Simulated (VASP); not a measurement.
Runs of VASP 6.6.1 on PtSe2 (Sudovikovite). The structure is that of space group P-3m1 (No. 164), or close to it. The cells are those of the table. 

```tsv
task	spin	cell	cutoff (eV)	gap on the mesh (eV)	pressure (GPa)	moment (μB)	largest force (eV/Å)
single point	collinear, ferromagnetic start	a = 3.726, b = 3.726, c = 5.243 Å, angles 90.0, 90.0, 120.0°, 3 atoms	520	none	(a)	0.00	0.03
relaxation of shape and atoms at fixed volume	off	relaxed from a = 3.754, b = 3.754, c = 5.273 Å, angles 90.0, 90.0, 120.0°, 3 atoms	600	-	-0.4	-	-
single point	collinear, ferromagnetic start	a = 3.731, b = 3.731, c = 5.192 Å, angles 90.0, 90.0, 120.0°, 3 atoms	520	none	0.2	0.00	0.01
relaxation of shape and atoms at fixed volume	off	relaxed from a = 3.751, b = 3.751, c = 5.385 Å, angles 90.0, 90.0, 120.0°, 3 atoms	600	0.20	-0.7	-	0.01
```

Alike in all rows: level r2SCAN+D3(BJ); potentials or basis VASP PAW PBE potentials, release 64 (Pt, Se); k mesh 10 × 10 × 8; smearing gaussian 0.05 eV.

Question: Estimate the missing entries.

Answer: (a) 0.0.

Caveats: the PAW data sets were made with another functional, which shifts forces and pressure a little; spin-orbit coupling is left out, which moves the levels of the heavy elements; pairwise dispersion overbinds metals, which lowers pressure and volume (some runs).

A k mesh can miss the band edges, and the runs leave out spin-orbit coupling on Pt, Se.

A gap of «none» marks levels without a gap at the run's occupations.

Wall-clock times with 3 atoms in the input: r2SCAN+D3(BJ) single point (2 runs), 6 to 15 min each; r2SCAN+D3(BJ) cell relaxation (2 runs), 14 to 20 min each. They ran on one MPI rank of AMD EPYC 7R43 (Zen 3) or Intel Xeon 6975P-C (Granite Rapids). Launch command: `mpirun -np 1 vasp_std > vasp.out`. The times give a sense of scale, and aren't a controlled comparison. The hosts were shared with other jobs, which can slow a run.
